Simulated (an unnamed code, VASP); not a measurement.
**One calculation of ZnS, two programs**

```
Zn S
1.0
     3.81100    0.00000    0.00000
    -1.90550    3.30042    0.00000
     0.00000    0.00000    6.23400
Zn S
2 2
Cartesian
  0.0000 2.2003 0.0000
  1.9055 1.1001 3.1170
  0.0000 2.2003 2.4001
  1.9055 1.1001 5.5171
```

Alike in both runs: task single point; functional PBE; k mesh 8 × 8 × 4; occupations gaussian, width 0.05 eV; no spin polarisation.

|  | VASP | unnamed code |
| --- | --- | --- |
| version | VASP 6.6.1 | unnamed code |
| potentials or method | VASP PAW PBE potentials, release 64 (Zn, S) | scalar-relativistic, plane waves, PAW |
| plane-wave cutoff (eV) | 500 | 420 |
| valence electrons in the cell | 36 | 36 |

```tsv
	VASP	unnamed code	unnamed code less VASP
gap on the k mesh at the Fermi level (eV)	2.25	2.25	-0.006
least direct gap on the mesh (eV)	2.25	2.25	-0.006
pressure (GPa)	2.5	2.3	-0.15
traceless stress, the component that is largest in VASP (GPa)	-1.38	-1.35	+0.023
rms of the force components (eV/Å)	0.186	0.184	-0.0018
```

Atom by atom the forces differ by 0.002 eV/Å (rms over components).

Cost of the runs:

- unnamed code: 1.5 s of wall time on 4 threads of an Arm Neoverse V2, started by `dft run input.yaml --threads 4 --pin off --max-ram 8192MiB --backend cpu --events-out ev --progress --plain --runs-dir out`.

Each time is that of a single run on a host shared with other jobs, which can slow it. A time includes anything else that the run computed. The unnamed code was a development build. These times show the scale of the cost.
